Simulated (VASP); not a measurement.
Input of a VASP 6.6.1 run:

The input INCAR:

```
ALGO = Normal
EDIFF = 1E-7
EDIFFG = -0.08
ENCUT = 600
GGA = PE
GGA_COMPAT = F
IBRION = 2
ISIF = 3
ISMEAR = 0
LASPH = T
LCHARG = F
LREAL = F
LWAVE = F
NELM = 120
NELMIN = 4
NSW = 36
PREC = Accurate
SIGMA = 0.15
```

File KPOINTS:

```
k-points
0
Gamma
  3 3 2
```

The input POSCAR:

```
Be2SeO4
1.0
    3.5255372300      0.0000000000      0.0000000000
    0.0000000000      3.5255372300      0.0000000000
    0.0000000000      0.0000000000      6.4023785700
Be Se O
2 1 4
Direct
    0.0000000000      0.0000000000      0.1739195000
    0.0000000000      0.0000000000      0.8260805000
    0.5000000000      0.5000000000      0.5000000000
    0.0000000000      0.5000000000      0.5474032100
    0.5000000000      0.0000000000      0.4525967900
    0.0000000000      0.0000000000      0.5000000000
    0.5000000000      0.5000000000      0.0000000000
```

Potentials or basis: VASP PAW PBE potentials, release 64 (Be, Se, O).

The run is started by

```console
$ cat potpaw_PBE.64/Be/POTCAR potpaw_PBE.64/Se/POTCAR potpaw_PBE.64/O/POTCAR > POTCAR
$ mpirun -np 1 vasp_std > vasp.out
```

(1) What does it give for the band gap on the k mesh?

(2) Predict the space group after relaxing (to 0.1 Å).

(3) Predict the relaxed cell.

(4) Predict the relaxed volume.

Results:

(1) zero (bands 17 and 18 overlap by 1.54 eV).

(2) P4/mmm (No. 123).

(3) a = 4.185 Å, b = 4.185 Å, c = 4.888 Å, α = 90.00°, β = 90.00°, γ = 90.00°.

(4) 12.23 Å³/atom.

Caveat: the k points lie up to 0.64 Å⁻¹ apart in the final cell, too coarse for converged energies and pressures of a metal; a cell axis changed by over 15 % at a fixed basis, so the end point is rough.

Timing: the PBE cell relaxation behind this (7 atoms in its input) took 11 min of wall time on one MPI rank of Intel Xeon 8481C. The host was shared, so the time is rough.
